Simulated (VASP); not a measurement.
A run of VASP 6.6.1 is set up as follows.

Contents of POSCAR:

```
AlAu
1.0
    3.2239420000      0.0000000000      0.0000000000
    0.0000000000      3.2239420000      0.0000000000
    0.0000000000      0.0000000000      3.2239420000
Al Au
1 1
Direct
   -0.0150000000     -0.0150000000     -0.0150000000
    0.5150000000      0.5150000000      0.5150000000
```

File INCAR.step1:

```
PREC = Accurate
ENCUT = 550
ISMEAR = -1
SIGMA = 0.05
LREAL = False
LASPH = True
NELM = 120
NBANDS = 14
GGA = PE
ALGO = Normal
EDIFF = 1E-5
LWAVE = True
LCHARG = False
GGA_COMPAT = False
```

File INCAR.step2:

```
PREC = Accurate
ENCUT = 550
EDIFF = 1E-6
ISMEAR = -1
SIGMA = 0.05
LREAL = False
LASPH = True
NELM = 120
ALGO = Normal
ISIF = 2
LWAVE = False
LCHARG = False
METAGGA = R2SCAN
LMIXTAU = True
NBANDS = 14
ISTART = 1
GGA_COMPAT = False
```

File KPOINTS:

```
regular mesh
0
Gamma
  9 9 9
```

Potentials or basis: VASP PAW PBE potentials, release 64 (Al, Au).

The run is started by

```bash
$ cat potpaw_PBE.64/Al/POTCAR potpaw_PBE.64/Au/POTCAR > POTCAR
$ cp INCAR.step1 INCAR
$ mpirun -np 1 vasp_std > vasp.out
$ cp INCAR.step2 INCAR
$ mpirun -np 1 vasp_std > vasp.out
```

Problem. Estimate the largest force.

Solution. 0.292 eV/Å.

Problem. Predict the band gap on the k mesh.

Solution. Zero (bands 7 and 8 overlap by 3.92 eV).

Problem. Estimate the pressure.

Solution. -4.1 GPa.

Stress tensor (GPa, compression positive):
```
-4.13  0.78  0.78
 0.78 -4.13  0.78
 0.78  0.78 -4.13
```

Caveat: the cell differs from its parent crystal (shortest bond scaled by 0.94); the cell stands under tension; the PAW data sets were made with another functional, which shifts forces and pressure a little; spin-orbit coupling is left out, which moves the levels of the heavy elements.

Timing: the r2SCAN single point behind this (2 atoms in its input) needed 2.1 min on one MPI rank of Intel Xeon Platinum 8259CL (Skylake/Cascade Lake). The host was shared with other jobs, which can slow a run.
